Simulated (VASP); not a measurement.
# Bi (Fm-3m) in VASP: single point with PBEsol

Aim: the single point of Bi with PBEsol.

All numbers are computed with VASP 6.6.1; they aren't measurements. Logs are shortened: lines on timing, memory, paths and dates and some standing lists are left out, and cuts for length are marked.

### Step 1. The cell of the first run

Symmetry: Fm-3m, No. 225, cubic system. Conventional cell: a = 4.747 Å, b = 4.747 Å, c = 4.747 Å, α = 90.00°, β = 90.00°, γ = 90.00°. Bi (site symmetry m-3m) has 12 Bi at 3.36 Å within 4.4 Å.

This isn't the form of Bi at room conditions, which is rhombohedral.

### Step 2. Single point, PBEsol (26.74 Å³/atom)

INCAR reads:

```
PREC = Accurate ; ENCUT = 500
EDIFF = 1E-6 ; ISMEAR = -1
SIGMA = 0.08 ; LREAL = F
LASPH = T ; NELM = 120
ALGO = Normal ; ISIF = 2
LWAVE = F ; LCHARG = T
GGA = PS ; LELF = T
LVHAR = T ; NBANDS = 14
GGA_COMPAT = F
```

KPOINTS reads:

```
regular mesh
0
Gamma
  14 14 14
```

POSCAR reads:

```
Bi
1.0
    0.0000000000      2.3734767226      2.3734767226
    2.3734767226      0.0000000000      2.3734767226
    2.3734767226      2.3734767226      0.0000000000
Bi
1
Direct
    0.0000000000      0.0000000000      0.0000000000
```

Potentials or basis: VASP PAW PBE potentials, release 64 (Bi_d).

Command:

```bash
$ cat potpaw_PBE.64/Bi_d/POTCAR > POTCAR
$ mpirun -np 1 vasp_std > vasp.out
```

OUTCAR:

```text
PREC = Accurate
   ENCUT = 500
   EDIFF = 1E-6
   ISMEAR = -1
   LREAL = F
   LASPH = T
   NELM = 120
   ISIF = 2
   GGA = PS

 ion  position               nearest neighbor table
   1  0.000  0.000  0.000-

  LATTYP: Found a face centered cubic cell.
 ALAT       =     4.7469534452

  Lattice vectors:

 A1 = (   0.0000000000,   2.3734767226,   2.3734767226)
 A2 = (   2.3734767226,   0.0000000000,   2.3734767226)
 A3 = (   2.3734767226,   2.3734767226,   0.0000000000)

Analysis of symmetry for initial positions (statically):
=====================================================================
 Subroutine PRICEL returns:
 Original cell was already a primitive cell.

 Routine SETGRP: Setting up the symmetry group for a
 face centered cubic supercell.

 Subroutine GETGRP returns: Found 48 space group operations
 (whereof 48 operations were pure point group operations)
 out of a pool of 48 trial point group operations.

The static configuration has the point symmetry O_h .

Analysis of symmetry for dynamics (positions and initial velocities):
=====================================================================
 Subroutine PRICEL returns:
 Original cell was already a primitive cell.

 Routine SETGRP: Setting up the symmetry group for a
 face centered cubic supercell.

 Subroutine GETGRP returns: Found 48 space group operations
 (whereof 48 operations were pure point group operations)
 out of a pool of 48 trial point group operations.

The dynamic configuration has the point symmetry O_h .

 Subroutine INISYM returns: Found 48 space group operations
 (whereof 48 operations are pure point group operations),
 and found     1 'primitive' translations

----------------------------------------------------------------------------------------

                                     Primitive cell

  volume of cell :      26.7414

  direct lattice vectors                    reciprocal lattice vectors
     0.000000000  2.373476723  2.373476723    -0.210661430  0.210661430  0.210661430
     2.373476723  0.000000000  2.373476723     0.210661430 -0.210661430  0.210661430
     2.373476723  2.373476723  0.000000000     0.210661430  0.210661430 -0.210661430

  length of vectors
     3.356602971  3.356602971  3.356602971     0.364876300  0.364876300  0.364876300

  position of ions in fractional coordinates (direct lattice)
     0.000000000  0.000000000  0.000000000

  ion indices of the primitive-cell ions
   primitive index   ion index
                 1           1

----------------------------------------------------------------------------------------

 KPOINTS: regular mesh

Automatic generation of k-mesh.
 Grid dimensions read from file:
 generate k-points for:   14   14   14

 Generating k-lattice:

  Cartesian coordinates                     Fractional coordinates (reciprocal lattice)
    -0.015047245  0.015047245  0.015047245     0.071428571  0.000000000  0.000000000
     0.015047245 -0.015047245  0.015047245     0.000000000  0.071428571  0.000000000
     0.015047245  0.015047245 -0.015047245     0.000000000  0.000000000  0.071428571

  Length of vectors
     0.026062593  0.026062593  0.026062593

  Shift w.r.t. Gamma in fractional coordinates (k-lattice)
     0.000000000  0.000000000  0.000000000

 Subroutine IBZKPT returns following result:
 ===========================================

 Found    104 irreducible k-points:

 Following reciprocal coordinates:
            Coordinates               Weight
  0.000000  0.000000  0.000000      1.000000
  0.071429  0.000000  0.000000      8.000000
  0.142857  0.000000  0.000000      8.000000
  0.214286  0.000000  0.000000      8.000000
  0.285714  0.000000  0.000000      8.000000
  0.357143  0.000000  0.000000      8.000000
[... 16 lines left out ...]
  0.214286  0.142857  0.000000     24.000000
  0.285714  0.142857  0.000000     24.000000
 [... further k-points ...]
   k-points           NKPTS =    104   k-points in BZ     NKDIM =    104   number of bands    NBANDS=     14
   number of dos      NEDOS =    301   number of ions     NIONS =      1
   total plane-waves  NPLWV =  13824
   dimension x,y,z NGX =    24 NGY =   24 NGZ =   24
   dimension x,y,z NGXF=    48 NGYF=   48 NGZF=   48
   ions per type =               1
   NGX,Y,Z   is equivalent  to a cutoff of  11.89, 11.89, 11.89 a.u.
   NGXF,Y,Z  is equivalent  to a cutoff of  23.77, 23.77, 23.77 a.u.
 SYSTEM =  unknown system
   PREC   = accura    normal or accurate (medium, high low for compatibility)
   ISTART =      0    job   : 0-new  1-cont  2-samecut
   ICHARG =      2    charge: 1-file 2-atom 10-const
   ISPIN  =      1    spin polarized calculation?
   LNONCOLLINEAR =      F non collinear calculations
   LSORBIT =      F    spin-orbit coupling
   LASPH  =      T    aspherical Exc in radial PAW
   ENCUT  =  500.0 eV  36.75 Ry    6.06 a.u.   6.12  6.12  6.12*2*pi/ulx,y,z
   NELM   =    120;   NELMIN=  2; NELMDL= -5     # of ELM steps
   EDIFF  = 0.1E-05   stopping-criterion for ELM
   LREAL  =      F    real-space projection
   EDIFFG = 0.1E-04   stopping-criterion for IOM
   NSW    =      0    number of steps for IOM
   IBRION =     -1    ionic relax: 0-MD 1-quasi-New 2-CG
   NFREE  =      0    steps in history (QN), initial steepest desc. (CG)
   ISIF   =      2    stress and relaxation
   ISYM   =      2    0-nonsym 1-usesym 2-fastsym
   POTIM  = 0.5000    time-step for ionic-motion
   TEBEG  =    0.0;   TEEND  =   0.0 temperature during run
   PSTRESS=    0.0 pullay stress
   NELECT =      15.0000    total number of electrons
   NUPDOWN=      -1.0000    fix difference up-down
   EMIN   =  10.00;   EMAX   =-10.00  energy-range for DOS
   EFERMI =   0.00;   METHOD = LEGACY
   ISMEAR =    -1;   SIGMA  =   0.08  broadening in eV -4-tet -1-fermi 0-gaus
   EFERMI_NEDOS =   21; number of points for ismear=-14 and -15
   IALGO  =     38    algorithm
   IMIX   =      4    mixing-type and parameters
     AMIX     =   0.40;   BMIX     =  1.00
     AMIX_MAG =   1.60;   BMIX_MAG =  1.00
  volume/ion in A,a.u.               =      26.74       180.46
  Fermi-wavevector in a.u.,A,eV,Ry     =   1.350134  2.551384 24.801548  1.822862
  Thomas-Fermi vector in A             =   2.477664
   LORBIT       =      0    0 simple, 1 ext, 2 COOP (PROOUT), +10 PAW based schemes
   GGA     = PS    functional components
   LHFCALC =     F    Hartree Fock is set to
   AEXX    =    0.0000 exact exchange contribution
   IVDW    =     0    specifies the selected vdW correction
   LEPSILON=     F    determine dielectric tensor
   LRPA    =     F    only Hartree local field effects (RPA)
 non-spin polarized calculation
  energy-cutoff  :      500.00
  volume of cell :       26.74
 maximum number of plane-waves:       700
   NGX = 13   NGY = 13   NGZ = 13

 number of electron      15.0000001 magnetization

 Free energy of the ion-electron system (eV)
  ---------------------------------------------------
  ext. energy  EPLUGINS =         0.00000000
  ---------------------------------------------------
  free energy    TOTEN  =        -4.07129843 eV

  energy without entropy =       -4.05218259  energy(sigma->0) =       -4.06174051

 E-fermi :   9.9143     XC(G=0): -11.1852

 val. band max:        9.8962331637   @ k =  -0.3571   0.2143   0.0714
 cond. band min:       9.9279989231   @ k =   0.2143   0.0000   0.0000
 fundamental gap:      0.0317657594
 Fermi energy:         9.9142558403

 k-point     1 :       0.0000    0.0000    0.0000
  band No.  band energies     occupation
      1     -13.2947      2.00000
      2     -13.2947      2.00000
      3     -13.2947      2.00000
      4     -13.1732      2.00000
      5     -13.1732      2.00000
      6      -4.9303      2.00000
      7      15.8780      0.00000
      8      15.8780      0.00000
      9      15.8780      0.00000
     10      18.7835      0.00000
     11      20.5532      0.00000
     12      21.5241      0.00000
     13      21.5241      0.00000
     14      21.5241      0.00000

 k-point     2 :       0.0714    0.0000    0.0000
  band No.  band energies     occupation
      1     -13.2942      2.00000
      2     -13.2882      2.00000
      3     -13.2882      2.00000
      4     -13.1735      2.00000
      5     -13.1735      2.00000
      6      -4.8249      2.00000
      7      14.6340      0.00000
      8      15.7449      0.00000
      9      15.7449      0.00000
     10      18.5105      0.00000
     11      21.0866      0.00000
     12      21.7551      0.00000
     13      21.7551      0.00000
     14      22.8443      0.00000

 k-point     3 :       0.1429    0.0000    0.0000
  band No.  band energies     occupation
      1     -13.2931      2.00000
      2     -13.2733      2.00000
      3     -13.2733      2.00000
      4     -13.1706      2.00000
      5     -13.1706      2.00000
      6      -4.5097      2.00000
      7      12.3216      0.00000
      8      15.4058      0.00000
      9      15.4058      0.00000
     10      18.1852      0.00000
     11      21.9729      0.00000
     12      22.2774      0.00000
     13      22.2774      0.00000
     14      22.3322      0.00000
[... 324 lines left out ...]
 k-point    23 :       0.2143    0.1429    0.0000
  band No.  band energies     occupation
      1     -13.3269      2.00000
      2     -13.2310      2.00000
      3     -13.2253      2.00000
      4     -13.2031      2.00000
      5     -13.1385      2.00000
      6      -3.9868      2.00000
      7      11.4645      0.00000
      8      13.4794      0.00000
      9      13.7992      0.00000
     10      17.4496      0.00000
     11      18.6532      0.00000
     12      23.3766      0.00000
     13      24.3592      0.00000
     14      24.4580      0.00000

 k-point    24 :       0.2857    0.1429    0.0000
  band No.  band energies     occupation
      1     -13.3252      2.00000
      2     -13.2406      2.00000
      3     -13.2183      2.00000
      4     -13.1788      2.00000
      5     -13.1114      2.00000
      6      -3.4061      2.00000
      7       9.2929      1.99915
      8      13.0337      0.00000
      9      13.2785      0.00000
     10      17.3203      0.00000
     11      18.9931      0.00000
     12      22.8918      0.00000
     13      23.7118      0.00000
     14      23.7265      0.00000

 [... further k-points ...]

------------------------ aborting loop because EDIFF is reached ----------------------------------------

  FORCE on cell =-STRESS in cart. coord.  units (eV):
  Direction    XX          YY          ZZ          XY          YZ          ZX
  --------------------------------------------------------------------------------------
  -------------------------------------------------------------------------------------
  Total        1.5824268      1.5824268      1.5824268      0.0000000     -0.0000000     -0.0000000
  in kB       94.8089361     94.8089361     94.8089361      0.0000000     -0.0000000     -0.0000000
  external PRESSURE =      94.8089361 kB  Pullay stress =       0.0000000 kB

 VOLUME and BASIS-vectors are now :
 -----------------------------------------------------------------------------
  energy-cutoff  :      500.00
  volume of cell :       26.74
      direct lattice vectors                 reciprocal lattice vectors
     0.000000000  2.373476723  2.373476723    -0.210661430  0.210661430  0.210661430
     2.373476723  0.000000000  2.373476723     0.210661430 -0.210661430  0.210661430
     2.373476723  2.373476723  0.000000000     0.210661430  0.210661430 -0.210661430

 POSITION                                       TOTAL-FORCE (eV/Angst)
 -----------------------------------------------------------------------------------
      0.00000      0.00000      0.00000         0.000000      0.000000      0.000000
 -----------------------------------------------------------------------------------
    total drift:                               -0.000000      0.000000     -0.000000

  FREE ENERGIE OF THE ION-ELECTRON SYSTEM (eV)
  ---------------------------------------------------
  free  energy   TOTEN  =        -4.0712984270 eV

  energy  without entropy=       -4.0521825871  energy(sigma->0) =       -4.06174051
```

It took 24 s on 1 thread of Intel Xeon 8481C, shared host; peak memory 0.16 GiB.

Results:

```yaml
Free_energy: -4.0713 eV
Pressure: 9.5 GPa
Band_gap_on_the_k_mesh: zero (an odd number of electrons rules out a gap without spin polarisation)
```

Caveat: the cell stands under pressure; the PAW data sets were made with another functional, which shifts forces and pressure a little; spin-orbit coupling is left out, which moves the levels of the heavy elements.

The gap in the log of VASP goes by the Fermi energy; the results here count the filled bands.